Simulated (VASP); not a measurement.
**B2SbN: single point with PBE**

B2SbN:

```
N B Sb
1.0
     3.21397    0.00000    0.00000
     0.00000    3.21397    0.00000
     0.00000    0.00000    4.72802
N B Sb
1 2 1
Cartesian
  0.0000 0.0000 0.0000
  0.0000 1.6070 3.9080
  1.6070 0.0000 0.8200
  1.6070 1.6070 2.3640
```

```json
{
  "Program": "VASP 6.6.1",
  "Task": "single point",
  "Functional": "PBE",
  "Potentials or basis": "VASP PAW PBE potentials, release 64 (N, B, Sb)",
  "Cutoff": "600 eV",
  "k mesh": "6 × 6 × 4",
  "Occupations": "fermi-dirac, width 0.02 eV",
  "Spin": "no spin polarisation"
}
```

The pressure is -7.6 GPa and the largest force is 0.172 eV/Å. The band gap on the k mesh is zero (bands 8 and 9 overlap by 0.61 eV).

Forces in eV/Å, atoms in the order of the input:
```
N    0.000  0.000  0.000
B    0.000  0.000 -0.172
B    0.000  0.000  0.172
Sb   0.000  0.000  0.000
```

Stress tensor (GPa, compression positive):
```
-7.44  0.00  0.00
 0.00 -7.44  0.00
 0.00  0.00 -7.83
```

Levels at points of the mesh, in eV from the Fermi level:
| k point | band 6 | band 7 | band 8 | band 9 | band 10 | band 11 |
| --- | --- | --- | --- | --- | --- | --- |
| (0.00, 0.00, 0.00) | -1.43 | -1.06 | 0.41 | 0.41 | 1.40 | 3.57 |
| (0.50, 0.00, 0.00) | -5.52 | -5.39 | -0.25 | 1.46 | 3.17 | 3.31 |
| (0.50, 0.50, 0.00) | -5.02 | -5.02 | -3.36 | 0.47 | 1.14 | 1.42 |
| (0.00, 0.00, 0.50) | -4.43 | -0.75 | -0.75 | 0.18 | 1.25 | 4.57 |
| (0.50, 0.00, 0.50) | -3.14 | -2.69 | -0.20 | 0.08 | 3.20 | 3.33 |
| (0.50, 0.50, 0.50) | -6.16 | -6.07 | -5.72 | 3.59 | 3.61 | 3.61 |

Run time: 25 s on 1 thread of Intel Xeon 8481C, on a shared host, peak memory 0.2 GiB.

Caveat: the cell stands under tension; semilocal functionals underestimate gaps, and a narrow one can read as zero; spin-orbit coupling is left out, which moves the levels of the heavy elements.
